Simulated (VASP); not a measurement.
# Ti8C9 (a cell with a defect) in VASP: relaxation of the atoms with PBE

Aim: the relaxation of the atoms of Ti8C9 (a cell with a defect) with PBE.

All numbers are computed with VASP 6.6.1; they aren't measurements. Logs are shortened: lines on timing, memory, paths and dates and some standing lists are left out, and cuts for length are marked.

## Step 1: The cell of the first run

The cell holds a defect, 17 atoms: a = 6.127 Å, b = 6.127 Å, c = 6.127 Å, α = 60.00°, β = 60.00°, γ = 60.00°.

## Step 2: Relaxation of the atoms, PBE (with an interstitial atom)

File INCAR:

```
SYSTEM = Ti8C9
PREC = Accurate
ENCUT = 520
EDIFF = 1E-6
ISMEAR = 0
SIGMA = 0.1
LREAL = Auto
LASPH = .True.
NELM = 80
ALGO = Normal
ISIF = 2
LWAVE = .False.
LCHARG = .False.
GGA = PE
IBRION = 2
NSW = 65
EDIFFG = -0.025
KPAR = 2
```

File KPOINTS:

```
Automatic mesh
0
Gamma
  8 8 8
  0 0 0
```

File POSCAR:

```
Ti8C9
1.0
    0.0000000000      4.3327798705     -4.3327798705
    4.3327798705      4.3327798705      0.0000000000
    4.3327798705      0.0000000000     -4.3327798705
Ti C
8 9
Direct
    0.0000000000      0.0000000000      0.5000000000
    0.0000000000      0.5000000000      0.5000000000
    0.5000000000      0.0000000000      0.5000000000
    0.5000000000      0.5000000000      0.5000000000
    0.0000000000      0.0000000000      1.0000000000
    0.0000000000      0.5000000000      1.0000000000
    0.5000000000      0.0000000000      1.0000000000
    0.5000000000      0.5000000000      1.0000000000
    0.2500000000      0.7500000000      0.2500000000
    0.2500000000      0.2500000000      0.2500000000
    0.7500000000      0.7500000000      0.2500000000
    0.7500000000      0.2500000000      0.2500000000
    0.2500000000      0.7500000000      0.7500000000
    0.2500000000      0.2500000000      0.7500000000
    0.7500000000      0.7500000000      0.7500000000
    0.7500000000      0.2500000000      0.7500000000
    0.8750000000      0.3750000000      0.8750000000
```

Potentials or basis: VASP PAW PBE potentials, release 64 (Ti_sv, C).

Command:

```console
$ cat potpaw_PBE.64/Ti_sv/POTCAR potpaw_PBE.64/C/POTCAR > POTCAR
$ mpirun -np 2 vasp_std > vasp.out
```

OUTCAR:

```text
SYSTEM = Ti8C9
   PREC = Accurate
   ENCUT = 520
   EDIFF = 1E-6
   ISMEAR = 0
   LREAL = Auto
   LASPH = .True.
   NELM = 80
   ISIF = 2
   GGA = PE
   IBRION = 2
   NSW = 65
   EDIFFG = -0.025

 ion  position               nearest neighbor table
   1  0.000  0.000  0.500-   9 2.17  10 2.17  12 2.17  13 2.17  15 2.17  16 2.17
   2  0.000  0.500  0.500-  17 1.88  10 2.17  11 2.17  14 2.17  15 2.17  16 2.17   9 2.17
   3  0.500  0.000  0.500-  10 2.17  11 2.17  12 2.17  13 2.17  14 2.17  15 2.17
   4  0.500  0.500  0.500-   9 2.17  11 2.17  12 2.17  13 2.17  14 2.17  16 2.17
   5  0.000  0.000  0.000-  17 1.88  11 2.17  12 2.17  13 2.17  14 2.17  16 2.17   9 2.17
   6  0.000  0.500  0.000-  17 1.88  11 2.17  12 2.17  13 2.17  14 2.17  15 2.17  10 2.17
   7  0.500  0.000  0.000-   9 2.17  10 2.17  11 2.17  14 2.17  15 2.17  16 2.17
   8  0.500  0.500  0.000-  17 1.88  10 2.17  12 2.17  13 2.17  15 2.17  16 2.17   9 2.17
   9  0.250  0.750  0.250-   1 2.17   2 2.17   4 2.17   5 2.17   7 2.17   8 2.17
  10  0.250  0.250  0.250-   1 2.17   2 2.17   3 2.17   6 2.17   7 2.17   8 2.17
  11  0.750  0.750  0.250-   2 2.17   3 2.17   4 2.17   5 2.17   6 2.17   7 2.17
  12  0.750  0.250  0.250-  17 1.88   3 2.17   4 2.17   5 2.17   6 2.17   8 2.17   1 2.17
  13  0.250  0.750  0.750-   1 2.17   3 2.17   4 2.17   5 2.17   6 2.17   8 2.17
  14  0.250  0.250  0.750-  17 1.88   3 2.17   4 2.17   5 2.17   6 2.17   7 2.17   2 2.17
  15  0.750  0.750  0.750-  17 1.88   2 2.17   3 2.17   6 2.17   7 2.17   8 2.17   1 2.17
  16  0.750  0.250  0.750-  17 1.88   2 2.17   4 2.17   5 2.17   7 2.17   8 2.17   1 2.17
  17  0.875  0.375  0.875-   2 1.88   5 1.88   6 1.88   8 1.88  12 1.88  14 1.88  15 1.88  16 1.88

  LATTYP: Found a face centered cubic cell.
 ALAT       =     8.6655597410

  Lattice vectors:

 A1 = (   0.0000000000,   4.3327798705,  -4.3327798705)
 A2 = (   4.3327798705,   4.3327798705,   0.0000000000)
 A3 = (   4.3327798705,   0.0000000000,  -4.3327798705)

Analysis of symmetry for initial positions (statically):
=====================================================================
 Subroutine PRICEL returns:
 Original cell was already a primitive cell.

 Routine SETGRP: Setting up the symmetry group for a
 face centered cubic supercell.

 Subroutine GETGRP returns: Found 24 space group operations
 (whereof  6 operations were pure point group operations)
 out of a pool of 48 trial point group operations.

The static configuration has the point symmetry C_3v.
 The point group associated with its full space group is T_d .

Analysis of symmetry for dynamics (positions and initial velocities):
=====================================================================
 Subroutine PRICEL returns:
 Original cell was already a primitive cell.

 Routine SETGRP: Setting up the symmetry group for a
 face centered cubic supercell.

 Subroutine GETGRP returns: Found 24 space group operations
 (whereof  6 operations were pure point group operations)
[... 164 lines left out ...]
 conjugate gradient relaxation of ions
 non-spin polarized calculation
 Gauss-broadening in eV      SIGMA  =   0.10
  energy-cutoff  :      520.00
  volume of cell :      162.68
 maximum number of plane-waves:      4405
 NGX is ok and might be reduce to    48

--------------------------------------- Ionic step        1  -------------------------------------------

 number of electron     132.0000000 magnetization

 Free energy of the ion-electron system (eV)
  ---------------------------------------------------
  ext. energy  EPLUGINS =         0.00000000
  ---------------------------------------------------
  free energy    TOTEN  =      -152.29797256 eV

  energy without entropy =     -152.28176303  energy(sigma->0) =     -152.28986780

------------------------ aborting loop because EDIFF is reached ----------------------------------------

  FORCE on cell =-STRESS in cart. coord.  units (eV):
  Direction    XX          YY          ZZ          XY          YZ          ZX
  --------------------------------------------------------------------------------------
  -------------------------------------------------------------------------------------
  Total       12.8408078     12.8408078     12.8408078     -0.0000000      0.0000000     -0.0000000
  in kB      126.4657884    126.4657884    126.4657884     -0.0000000      0.0000000     -0.0000000
  external PRESSURE =     126.4657884 kB  Pullay stress =       0.0000000 kB
[... 134 lines left out ...]
  FREE ENERGIE OF THE ION-ELECTRON SYSTEM (eV)
  ---------------------------------------------------
  free  energy   TOTEN  =      -153.6432354141 eV

  energy  without entropy=     -153.6258010665  energy(sigma->0) =     -153.63451824

[... ionic steps 4 to 8 ...]

--------------------------------------- Ionic step        9  -------------------------------------------

 number of electron     131.9999998 magnetization

------------------------ aborting loop because EDIFF is reached ----------------------------------------
[... 97 lines left out ...]
--------------------------------------- Ionic step       11  -------------------------------------------

 number of electron     131.9999998 magnetization

 Free energy of the ion-electron system (eV)
  ---------------------------------------------------
  ext. energy  EPLUGINS =         0.00000000
  ---------------------------------------------------
  free energy    TOTEN  =      -153.92460340 eV

  energy without entropy =     -153.90889455  energy(sigma->0) =     -153.91674897

 E-fermi :  10.3490     XC(G=0): -12.8851

 val. band max:       10.3091174776   @ k =   0.5000   0.1250   0.0000
 cond. band min:      10.3594293241   @ k =  -0.3750   0.2500   0.1250
 fundamental gap:      0.0503118465
 Fermi energy:        10.3490201407

 k-point     1 :       0.0000    0.0000    0.0000
  band No.  band energies     occupation
      1     -46.6152      2.00000
      2     -46.5609      2.00000
      3     -46.5609      2.00000
      4     -46.5609      2.00000
      5     -46.4186      2.00000
      6     -46.3476      2.00000
[... 1933 lines left out ...]
     77      12.5933      0.00000
     78      12.8784      0.00000

 [... further k-points ...]

 [bands above 78 left out]

------------------------ aborting loop because EDIFF is reached ----------------------------------------

  FORCE on cell =-STRESS in cart. coord.  units (eV):
  Direction    XX          YY          ZZ          XY          YZ          ZX
  --------------------------------------------------------------------------------------
  -------------------------------------------------------------------------------------
  Total        9.6917028      9.6917028      9.6917028      0.0000000     -0.0000000     -0.0000000
  in kB       95.4510693     95.4510693     95.4510693      0.0000000     -0.0000000     -0.0000000
  external PRESSURE =      95.4510693 kB  Pullay stress =       0.0000000 kB
[... 32 lines left out ...]
  FREE ENERGIE OF THE ION-ELECTRON SYSTEM (eV)
  ---------------------------------------------------
  free  energy   TOTEN  =      -153.9246034026 eV

  energy  without entropy=     -153.9088945461  energy(sigma->0) =     -153.91674897

 reached required accuracy - stopping structural energy minimisation
```

CONTCAR:

```text
Ti8C9
   1.00000000000000
     0.0000000000000000    4.3327798704999996   -4.3327798704999996
     4.3327798704999996    4.3327798704999996    0.0000000000000000
     4.3327798704999996    0.0000000000000000   -4.3327798704999996
  Ti              C
     8     9
Direct
     0.0036539817742518    0.9987820060752493    0.4987820060752494
     0.0100908567055021    0.5100908567055019    0.4697274298834938
     0.4987820060752494    0.9987820060752493    0.4987820060752494
     0.4987820060752494    0.5036539817742519    0.4987820060752494
     0.0100908567055021    0.9697274298834938    0.0100908567055021
     0.0100908567055021    0.5100908567055019    0.0100908567055021
[... 9 lines left out ...]
     0.7580968994606255    0.2580968994606258    0.7580968994606255
     0.8750000000000000    0.3750000000000000    0.8750000000000000

  0.00000000E+00  0.00000000E+00  0.00000000E+00
  0.00000000E+00  0.00000000E+00  0.00000000E+00
  0.00000000E+00  0.00000000E+00  0.00000000E+00
  0.00000000E+00  0.00000000E+00  0.00000000E+00
  0.00000000E+00  0.00000000E+00  0.00000000E+00
  0.00000000E+00  0.00000000E+00  0.00000000E+00
[... 9 lines left out ...]
  0.00000000E+00  0.00000000E+00  0.00000000E+00
  0.00000000E+00  0.00000000E+00  0.00000000E+00
```

It took 25 min on 2 MPI ranks of Intel Xeon 6975P-C (Granite Rapids), shared host; peak memory 0.47 GiB.

What came out:

```yaml
Free_energy: -153.9246 eV
Energy_gained_by_relaxing: 95.7 meV/atom
Ionic_steps: 11
Pressure_after_relaxing: 9.5 GPa
Largest_force_after_relaxing: 0.005 eV/Å
Band_gap_on_the_k_mesh: zero (bands 66 and 67 overlap by 0.66 eV)
```

Forces on the atoms (eV/Å):
```
Ti   0.000  0.000  0.000
Ti  -0.003  0.003  0.003
Ti   0.000  0.000  0.000
Ti   0.000  0.000  0.000
Ti  -0.003 -0.003 -0.003
Ti   0.003  0.003 -0.003
Ti   0.000  0.000  0.000
Ti   0.003 -0.003  0.003
C    0.000  0.000  0.000
C    0.000  0.000  0.000
C    0.000  0.000  0.000
C    0.000  0.000  0.000
C    0.000  0.000  0.000
C    0.000  0.000  0.000
C    0.000  0.000  0.000
C    0.000  0.000  0.000
C    0.000  0.000  0.000
```

Step by step:
```
step  energy change (eV)  largest force (eV/Å)  pressure (GPa)
   1              0.0000                5.0123           12.65
   2             -0.3606                4.4458           12.08
   3             -1.3453                1.0888            9.90
   4             -1.5204                0.7004            9.62
   5             -1.6206                0.1977            9.79
   6             -1.6227                0.1808            9.69
   7             -1.6228                0.1846            9.71
   8             -1.6246                0.1812            9.56
   9             -1.6262                0.0679            9.64
  10             -1.6265                0.0348            9.52
  11             -1.6266                0.0051            9.55
```

Final structure:
```cif
data_structure
_symmetry_space_group_name_H-M 'P 1'
_symmetry_Int_Tables_number 1
_cell_length_a 6.1275
_cell_length_b 6.1275
_cell_length_c 6.1275
_cell_angle_alpha 60.000
_cell_angle_beta 60.000
_cell_angle_gamma 60.000
_cell_volume 162.68
loop_
_atom_site_label
_atom_site_type_symbol
_atom_site_fract_x
_atom_site_fract_y
_atom_site_fract_z
_atom_site_occupancy
Ti1 Ti 0.00365 0.99878 0.49878 1
Ti2 Ti 0.01009 0.51009 0.46973 1
Ti3 Ti 0.49878 0.99878 0.49878 1
Ti4 Ti 0.49878 0.50365 0.49878 1
Ti5 Ti 0.01009 0.96973 0.01009 1
Ti6 Ti 0.01009 0.51009 0.01009 1
Ti7 Ti 0.49878 0.99878 0.00365 1
Ti8 Ti 0.46973 0.51009 0.01009 1
C1 C 0.25151 0.75151 0.25151 1
C2 C 0.25151 0.24546 0.25151 1
C3 C 0.74546 0.75151 0.25151 1
C4 C 0.75810 0.25810 0.22571 1
C5 C 0.25151 0.75151 0.74546 1
C6 C 0.22571 0.25810 0.75810 1
C7 C 0.75810 0.72571 0.75810 1
C8 C 0.75810 0.25810 0.75810 1
C9 C 0.87500 0.37500 0.87500 1
```

Caveat: the cell differs from its parent crystal (with an interstitial atom).

The gap in the log of VASP goes by the Fermi energy; the results here count the filled bands.